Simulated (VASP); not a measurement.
# Cr (P6/mmm) in VASP: further runs, part 2 of 2

VASP 6.6.1. Earlier steps stand in the parts before.

## Step 4: Single point, PBEsol (12.33 Å³/atom)

This run uses another cell than the first one, of 12.33 Å³/atom.

Input file INCAR:

```
SYSTEM = Cr
ALGO = Normal
EDIFF = 1E-6
ENCUT = 520
GGA = PS
ISIF = 2
ISMEAR = -1
LASPH = .TRUE.
LCHARG = .TRUE.
LELF = .TRUE.
LREAL = .FALSE.
LVHAR = .TRUE.
LWAVE = .FALSE.
NBANDS = 25
NELM = 80
PREC = Accurate
SIGMA = 0.1
```

Input file KPOINTS:

```
k-points
0
G
  10 10 16
  0 0 0
```

Input file POSCAR:

```
Cr
1.0
    4.2937063166      0.0000000000      0.0000000000
   -2.1468531583      3.7184587466      0.0000000000
    0.0000000000      0.0000000000      2.3176756031
Cr
3
Direct
    0.0000000000      1.0000000000      0.0000000000
    0.3333333333      0.6666666667      0.5000000000
    0.6666666667      0.3333333333      0.5000000000
```

Potentials or basis: VASP PAW PBE potentials, release 64 (Cr_pv).

Started as:

```
> cat potpaw_PBE.64/Cr_pv/POTCAR > POTCAR
> mpirun -np 1 vasp_std > vasp.out
```

OUTCAR:

```text
SYSTEM = Cr
   EDIFF = 1E-6
   ENCUT = 520
   GGA = PS
   ISIF = 2
   ISMEAR = -1
   LASPH = .TRUE.
   LREAL = .FALSE.
   NELM = 80
   PREC = Accurate

 ion  position               nearest neighbor table
   1  0.000  0.000  0.000-   2 2.74   3 2.74   2 2.74   3 2.74   3 2.74   3 2.74   2 2.74   2 2.74
                             3 2.74   3 2.74   2 2.74   2 2.74
   2  0.333  0.667  0.500-   3 2.48   3 2.48   3 2.48   1 2.74   1 2.74   1 2.74   1 2.74   1 2.74
                             1 2.74
   3  0.667  0.333  0.500-   2 2.48   2 2.48   2 2.48   1 2.74   1 2.74   1 2.74   1 2.74   1 2.74
                             1 2.74

  LATTYP: Found a hexagonal cell.
 ALAT       =     4.2937063166
 C/A-ratio  =     0.5397843803

  Lattice vectors:

 A1 = (   4.2937063166,   0.0000000000,   0.0000000000)
 A2 = (  -2.1468531583,   3.7184587466,   0.0000000000)
 A3 = (   0.0000000000,   0.0000000000,   2.3176756031)

Analysis of symmetry for initial positions (statically):
=====================================================================
 Subroutine PRICEL returns:
 Original cell was already a primitive cell.

 Routine SETGRP: Setting up the symmetry group for a
 hexagonal supercell.

 Subroutine GETGRP returns: Found 24 space group operations
 (whereof 24 operations were pure point group operations)
 out of a pool of 24 trial point group operations.

The static configuration has the point symmetry D_6h.

Analysis of symmetry for dynamics (positions and initial velocities):
=====================================================================
 Subroutine PRICEL returns:
 Original cell was already a primitive cell.

 Routine SETGRP: Setting up the symmetry group for a
 hexagonal supercell.

 Subroutine GETGRP returns: Found 24 space group operations
 (whereof 24 operations were pure point group operations)
 out of a pool of 24 trial point group operations.
[... 118 lines left out ...]
   ISMEAR =    -1;   SIGMA  =   0.10  broadening in eV -4-tet -1-fermi 0-gaus
   EFERMI_NEDOS =   21; number of points for ismear=-14 and -15
   IALGO  =     38    algorithm
   IMIX   =      4    mixing-type and parameters
     AMIX     =   0.40;   BMIX     =  1.00
     AMIX_MAG =   1.60;   BMIX_MAG =  1.00
  volume/ion in A,a.u.               =      12.33        83.24
  Fermi-wavevector in a.u.,A,eV,Ry     =   1.622157  3.065433 35.802301  2.631395
  Thomas-Fermi vector in A             =   2.715816
   LORBIT       =      0    0 simple, 1 ext, 2 COOP (PROOUT), +10 PAW based schemes
   GGA     = PS    functional components
   LHFCALC =     F    Hartree Fock is set to
   AEXX    =    0.0000 exact exchange contribution
   IVDW    =     0    specifies the selected vdW correction
   LEPSILON=     F    determine dielectric tensor
   LRPA    =     F    only Hartree local field effects (RPA)
 non-spin polarized calculation
  energy-cutoff  :      520.00
  volume of cell :       37.00
 maximum number of plane-waves:      1018
 NGX is ok and might be reduce to    32
   NGX = 15   NGY = 15   NGZ =  9

 number of electron      35.9999990 magnetization

 Free energy of the ion-electron system (eV)
  ---------------------------------------------------
  ext. energy  EPLUGINS =         0.00000000
  ---------------------------------------------------
  free energy    TOTEN  =       -29.59211217 eV

  energy without entropy =      -29.43265106  energy(sigma->0) =      -29.51238162

 E-fermi :   9.8538     XC(G=0): -13.4221

 val. band max:        9.8522186051   @ k =   0.4000  -0.0000   0.4375
 cond. band min:       9.8546114154   @ k =   0.1000   0.1000   0.5000
 fundamental gap:      0.0023928103
 Fermi energy:         9.8537558546

 k-point     1 :       0.0000    0.0000    0.0000
  band No.  band energies     occupation
      1     -33.1267      2.00000
      2     -33.1267      2.00000
      3     -33.1132      2.00000
      4     -33.1132      2.00000
      5     -32.6369      2.00000
      6     -32.6369      2.00000
[... 661 lines left out ...]
     24      11.9677      0.00000
     25      12.0462      0.00000

 [... further k-points ...]

------------------------ aborting loop because EDIFF is reached ----------------------------------------

  FORCE on cell =-STRESS in cart. coord.  units (eV):
  Direction    XX          YY          ZZ          XY          YZ          ZX
  --------------------------------------------------------------------------------------
  -------------------------------------------------------------------------------------
  Total       -3.9089825     -3.9089825     -4.0999568      0.0000000      0.0000000      0.0000000
  in kB     -169.2490969   -169.2490969   -177.5178021      0.0000000      0.0000000      0.0000000
  external PRESSURE =    -172.0053319 kB  Pullay stress =       0.0000000 kB

 VOLUME and BASIS-vectors are now :
 -----------------------------------------------------------------------------
  energy-cutoff  :      520.00
  volume of cell :       37.00
      direct lattice vectors                 reciprocal lattice vectors
     4.293706317  0.000000000  0.000000000     0.232899022  0.134464313  0.000000000
    -2.146853158  3.718458747  0.000000000     0.000000000  0.268928626  0.000000000
     0.000000000  0.000000000  2.317675603     0.000000000  0.000000000  0.431466767

 POSITION                                       TOTAL-FORCE (eV/Angst)
 -----------------------------------------------------------------------------------
      0.00000      0.00000      0.00000         0.000000      0.000000      0.000000
     -0.00000      2.47897      1.15884         0.000000      0.000000      0.000000
      2.14685      1.23949      1.15884        -0.000000      0.000000     -0.000000
 -----------------------------------------------------------------------------------
    total drift:                               -0.000000      0.000000      0.000000

  FREE ENERGIE OF THE ION-ELECTRON SYSTEM (eV)
  ---------------------------------------------------
  free  energy   TOTEN  =       -29.5921121729 eV

  energy  without entropy=      -29.4326510578  energy(sigma->0) =      -29.51238162
```

OSZICAR:

```text
N       E                     dE             d eps       ncg     rms          rms(c)
DAV:   1     0.412119361631E+03    0.41212E+03   -0.20659E+04  6308   0.177E+03
DAV:   2    -0.157461340121E+02   -0.42787E+03   -0.41802E+03  6333   0.521E+02
DAV:   3    -0.343067504780E+02   -0.18561E+02   -0.17948E+02  7468   0.124E+02
DAV:   4    -0.347730074068E+02   -0.46626E+00   -0.46094E+00  6996   0.186E+01
DAV:   5    -0.347870133543E+02   -0.14006E-01   -0.13995E-01  8027   0.316E+00    0.216E+01
DAV:   6    -0.296882875039E+02    0.50987E+01   -0.32074E+01  6772   0.527E+01    0.345E+00
DAV:   7    -0.300690421054E+02   -0.38075E+00   -0.25291E+00  8125   0.181E+01    0.788E+00
DAV:   8    -0.296199330008E+02    0.44911E+00   -0.17617E+00  8050   0.105E+01    0.167E+00
DAV:   9    -0.295934299453E+02    0.26503E-01   -0.53095E-02  6801   0.252E+00    0.376E-01
DAV:  10    -0.295920984314E+02    0.13315E-02   -0.80523E-03  7808   0.923E-01    0.931E-02
DAV:  11    -0.295921163555E+02   -0.17924E-04   -0.40122E-04  8045   0.241E-01    0.517E-02
DAV:  12    -0.295921166370E+02   -0.28148E-06   -0.74255E-05  7770   0.930E-02    0.203E-02
DAV:  13    -0.295921133017E+02    0.33352E-05   -0.15488E-05  7490   0.425E-02    0.475E-03
DAV:  14    -0.295921122531E+02    0.10487E-05   -0.65175E-07  3324   0.721E-03    0.919E-04
DAV:  15    -0.295921121729E+02    0.80157E-07   -0.15677E-07  3217   0.349E-03
   1 F= -.29592112E+02 E0= -.29512382E+02  d E =-.159461E+00
```

Run time: 47 s. Hardware: 1 thread of AMD EPYC 9R45 (Zen 5), shared host; peak memory 0.18 GiB.

What came out:

| Quantity | Value |
| --- | --- |
| Free energy | -29.5921 eV |
| Pressure | -17.2 GPa |
| Band gap on the k mesh | zero (bands 18 and 19 overlap by 0.65 eV) |

Levels at points of the mesh, in eV from the Fermi level:
```csv
k point,band 14,band 15,band 16,band 17,band 18,band 19,band 20,band 21,band 22,band 23
"(0.00, 0.00, 0.00)",-2.05,-1.98,-1.98,-1.72,-0.30,-0.30,1.25,1.25,1.30,1.30
"(0.50, 0.00, 0.00)",-2.29,-1.86,-1.70,-1.52,0.34,0.72,1.27,1.38,1.43,1.66
"(0.00, 0.00, 0.50)",-2.44,-1.63,-0.86,-0.86,0.07,0.07,1.46,1.46,1.85,1.85
"(0.50, 0.00, 0.50)",-1.83,-1.34,-1.20,-0.17,-0.09,0.81,0.84,1.44,1.50,2.40
```

Caveat: the cell stands under tension; the PAW data sets were made with another functional, which shifts forces and pressure a little; the run has no spin polarisation.

## Step 5: Single point, PBEsol (12.79 Å³/atom)

This run uses another cell than the first one, of 12.79 Å³/atom.

Input file INCAR:

```
SYSTEM = Cr
ALGO = Normal ; EDIFF = 1E-6
ENCUT = 520 ; GGA = PS
ISIF = 2 ; ISMEAR = -1
LASPH = .TRUE. ; LCHARG = .FALSE.
LREAL = .FALSE. ; LWAVE = .FALSE.
NBANDS = 25 ; NELM = 80
PREC = Accurate ; SIGMA = 0.1
```

KPOINTS is that of step 4.

Input file POSCAR:

```
Cr
1.0
    4.3460737498      0.0000000000      0.0000000000
   -2.1730368749      3.7638102741      0.0000000000
    0.0000000000      0.0000000000      2.3459427256
Cr
3
Direct
    0.0000000000      1.0000000000      0.0000000000
    0.3333333333      0.6666666667      0.5000000000
    0.6666666667      0.3333333333      0.5000000000
```

Started as:

```
> cat potpaw_PBE.64/Cr_pv/POTCAR > POTCAR
> mpirun -np 1 vasp_std > vasp.out
```

Wall time 47 s (1 thread of AMD EPYC 9R45 (Zen 5), shared host); peak memory 0.18 GiB.

The run converged. Its results:

```yaml
Free_energy: -29.4186 eV
Pressure: -23.3 GPa
Band_gap_on_the_k_mesh: zero (bands 18 and 19 overlap by 0.59 eV)
```

Stress tensor (GPa, compression positive):
```
-22.82   0.00   0.00
  0.00 -22.82   0.00
  0.00   0.00 -24.27
```

Levels at points of the mesh, in eV from the Fermi level:
| k point | band 14 | band 15 | band 16 | band 17 | band 18 | band 19 | band 20 | band 21 | band 22 | band 23 |
| --- | --- | --- | --- | --- | --- | --- | --- | --- | --- | --- |
| (0.00, 0.00, 0.00) | -1.97 | -1.90 | -1.90 | -1.65 | -0.28 | -0.28 | 1.20 | 1.20 | 1.24 | 1.24 |
| (0.50, 0.00, 0.00) | -2.18 | -1.76 | -1.62 | -1.44 | 0.30 | 0.70 | 1.20 | 1.31 | 1.36 | 1.59 |
| (0.00, 0.00, 0.50) | -2.39 | -1.60 | -0.81 | -0.81 | 0.06 | 0.06 | 1.39 | 1.39 | 1.76 | 1.76 |
| (0.50, 0.00, 0.50) | -1.75 | -1.27 | -1.13 | -0.17 | -0.08 | 0.77 | 0.77 | 1.37 | 1.44 | 2.28 |

Caveat: the cell stands under tension; the PAW data sets were made with another functional, which shifts forces and pressure a little; the run has no spin polarisation. Spin polarisation is off, so any magnetic state and its effect on volume and gap are missing.

## Step 6: Single point, PBEsol

Input file INCAR:

```
SYSTEM = Cr
PREC = Accurate
ENCUT = 520
EDIFF = 1E-6
ISMEAR = -1
SIGMA = 0.1
LREAL = .FALSE.
LASPH = .TRUE.
NELM = 80
ALGO = Normal
ISIF = 2
LWAVE = .FALSE.
LCHARG = .TRUE.
GGA = PS
LELF = .TRUE.
LVHAR = .TRUE.
NBANDS = 25
```

Input file KPOINTS:

```
Automatic mesh
0
G
  12 12 18
  0 0 0
```

Input file POSCAR:

```
Cr
1.0
    4.1849578108      0.0000000000      0.0000000000
   -2.0924789054      3.6242797779      0.0000000000
    0.0000000000      0.0000000000      2.2589748583
Cr
3
Direct
    0.0000000000      1.0000000000      0.0000000000
    0.3333333333      0.6666666667      0.5000000000
    0.6666666667      0.3333333333      0.5000000000
```

Potentials or basis: VASP PAW PBE potentials, release 64 (Cr_pv).

Started as:

```
> cat potpaw_PBE.64/Cr_pv/POTCAR > POTCAR
> mpirun -np 1 vasp_std > vasp.out
```

OUTCAR:

```text
SYSTEM = Cr
   PREC = Accurate
   ENCUT = 520
   EDIFF = 1E-6
   ISMEAR = -1
   LREAL = .FALSE.
   LASPH = .TRUE.
   NELM = 80
   ISIF = 2
   GGA = PS

 ion  position               nearest neighbor table
   1  0.000  0.000  0.000-   2 2.67   3 2.67   2 2.67   3 2.67   2 2.67   2 2.67   3 2.67   3 2.67
                             3 2.67   3 2.67   2 2.67   2 2.67
   2  0.333  0.667  0.500-   3 2.42   3 2.42   3 2.42   1 2.67   1 2.67   1 2.67   1 2.67   1 2.67
                             1 2.67
   3  0.667  0.333  0.500-   2 2.42   2 2.42   2 2.42   1 2.67   1 2.67   1 2.67   1 2.67   1 2.67
                             1 2.67

  LATTYP: Found a hexagonal cell.
 ALAT       =     4.1849578108
 C/A-ratio  =     0.5397843803

  Lattice vectors:

 A1 = (   4.1849578108,   0.0000000000,   0.0000000000)
 A2 = (  -2.0924789054,   3.6242797779,   0.0000000000)
 A3 = (   0.0000000000,   0.0000000000,   2.2589748583)

Analysis of symmetry for initial positions (statically):
=====================================================================
 Subroutine PRICEL returns:
 Original cell was already a primitive cell.

 Routine SETGRP: Setting up the symmetry group for a
 hexagonal supercell.
[... 168 lines left out ...]

 E-fermi :  10.9202     XC(G=0): -13.8684

 val. band max:       10.9200030223   @ k =   0.3333   0.1667   0.3889
 cond. band min:      10.9235553844   @ k =   0.5000  -0.0000   0.2778
 fundamental gap:      0.0035523621
 Fermi energy:        10.9202098837

 k-point     1 :       0.0000    0.0000    0.0000
  band No.  band energies     occupation
      1     -32.1067      2.00000
      2     -32.1067      2.00000
      3     -32.0711      2.00000
      4     -32.0711      2.00000
      5     -31.4762      2.00000
      6     -31.4762      2.00000
[... 661 lines left out ...]
     24      13.0668      0.00000
     25      13.4306      0.00000

 [... further k-points ...]

------------------------ aborting loop because EDIFF is reached ----------------------------------------

  FORCE on cell =-STRESS in cart. coord.  units (eV):
  Direction    XX          YY          ZZ          XY          YZ          ZX
  --------------------------------------------------------------------------------------
  -------------------------------------------------------------------------------------
  Total       -0.0817091     -0.0817091     -0.0231068      0.0000000     -0.0000000     -0.0000000
  in kB       -3.8208206     -3.8208206     -1.0805020      0.0000000     -0.0000000     -0.0000000
  external PRESSURE =      -2.9073811 kB  Pullay stress =       0.0000000 kB

 VOLUME and BASIS-vectors are now :
 -----------------------------------------------------------------------------
  energy-cutoff  :      520.00
  volume of cell :       34.26
      direct lattice vectors                 reciprocal lattice vectors
     4.184957811  0.000000000  0.000000000     0.238951035  0.137958444  0.000000000
    -2.092478905  3.624279778  0.000000000     0.000000000  0.275916889  0.000000000
     0.000000000  0.000000000  2.258974858     0.000000000  0.000000000  0.442678676

 POSITION                                       TOTAL-FORCE (eV/Angst)
 -----------------------------------------------------------------------------------
      0.00000      0.00000      0.00000        -0.000000      0.000000      0.000000
     -0.00000      2.41619      1.12949        -0.000000     -0.000000      0.000000
      2.09248      1.20809      1.12949         0.000000      0.000000      0.000000
 -----------------------------------------------------------------------------------
    total drift:                               -0.000000      0.000000      0.000000

  FREE ENERGIE OF THE ION-ELECTRON SYSTEM (eV)
  ---------------------------------------------------
  free  energy   TOTEN  =       -29.7493304903 eV

  energy  without entropy=      -29.5981420077  energy(sigma->0) =      -29.67373625
```

It took 68 s on 1 thread of AMD EPYC 9R45 (Zen 5), shared host; peak memory 0.21 GiB.

What came out:

```yaml
Free_energy: -29.7493 eV
Pressure: -0.3 GPa
Band_gap_on_the_k_mesh: zero (bands 18 and 19 overlap by 0.83 eV)
```

Stress tensor (GPa, compression positive):
```
-0.38  0.00  0.00
 0.00 -0.38  0.00
 0.00  0.00 -0.11
```

Caveat: the PAW data sets were made with another functional, which shifts forces and pressure a little; the run has no spin polarisation. Spin polarisation is off, so any magnetic state and its effect on volume and gap are missing.

## Step 7: Overview

```csv
cell,k mesh,gap on the mesh (eV),pressure (GPa)
"a = 4.185, b = 4.185, c = 2.259 Å, angles 90.0, 90.0, 120.0°, 3 atoms",10 × 10 × 16,none,-0.3
"a = 4.240, b = 4.240, c = 2.289 Å, angles 90.0, 90.0, 120.0°, 3 atoms",10 × 10 × 16,none,-9.6
"a = 4.294, b = 4.294, c = 2.318 Å, angles 90.0, 90.0, 120.0°, 3 atoms",10 × 10 × 16,none,-17.2
"a = 4.346, b = 4.346, c = 2.346 Å, angles 90.0, 90.0, 120.0°, 3 atoms",10 × 10 × 16,none,-23.3
"a = 4.185, b = 4.185, c = 2.259 Å, angles 90.0, 90.0, 120.0°, 3 atoms",12 × 12 × 18,none,-0.3
```

Alike in all rows: task single point; level PBEsol; potentials or basis VASP PAW PBE potentials, release 64 (Cr_pv); no spin polarisation; cutoff (eV) 520; smearing fermi-dirac 0.1 eV.

Caveats: the PAW data sets were made with another functional, which shifts forces and pressure a little; the run has no spin polarisation; the cell stands under tension (at least some runs).

Total energies depend on the potentials used, so only differences within one code and one set of settings carry meaning.
